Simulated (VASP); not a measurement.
Runs of VASP 6.6.1 on Cr. The structure is that of space group P6_3/mmc (No. 194), or close to it. The cells are those of the table. This isn't the form of Cr at room conditions, which is bcc.

```tsv
task	cell	k mesh	cutoff (eV)	gap on the mesh (eV)	pressure (GPa)
single point	a = 2.490, b = 2.490, c = 4.445 Å, angles 90.0, 90.0, 120.0°, 2 atoms	14 × 14 × 8	520	none	-0.4
single point	a = 2.386, b = 2.386, c = 4.260 Å, angles 90.0, 90.0, 120.0°, 2 atoms	24 × 24 × 12	520	none	(a)
single point	a = 2.490, b = 2.490, c = 4.445 Å, angles 90.0, 90.0, 120.0°, 2 atoms	24 × 24 × 12	520	none	-0.4
single point	a = 2.456, b = 2.456, c = 4.385 Å, angles 90.0, 90.0, 120.0°, 2 atoms	24 × 24 × 12	520	none	10.0
single point	a = 2.522, b = 2.522, c = 4.504 Å, angles 90.0, 90.0, 120.0°, 2 atoms	24 × 24 × 12	520	none	-8.8
single point	a = 2.421, b = 2.421, c = 4.323 Å, angles 90.0, 90.0, 120.0°, 2 atoms	24 × 24 × 12	520	none	22.8
relaxation of cell and atoms	relaxed from a = 2.569, b = 2.569, c = 4.196 Å, angles 90.0, 90.0, 120.0°, 2 atoms	14 × 14 × 8	600	none	0.0
```

Alike in all rows: level PBE; potentials or basis VASP PAW PBE potentials, release 64 (Cr_pv); no spin polarisation; smearing fermi-dirac 0.1 eV.

Q: Estimate the missing entries.

A: (a) 38.6.

Caveats: the run has no spin polarisation; the cell stands under pressure (at least some runs); the cell stands under tension (at least some runs).

A gap of «none» marks levels without a gap at the run's occupations.

Wall time of the runs with 2 atoms in the input: PBE single point (6 runs), 83 s to 4.4 min each; PBE cell relaxation, 7.6 min. They ran on one MPI rank of Intel Xeon 8259CL. Launch command: `mpirun -np 1 vasp_std > vasp.out`. This isn't a like-for-like benchmark. The hosts were shared with other jobs, which can slow a run.
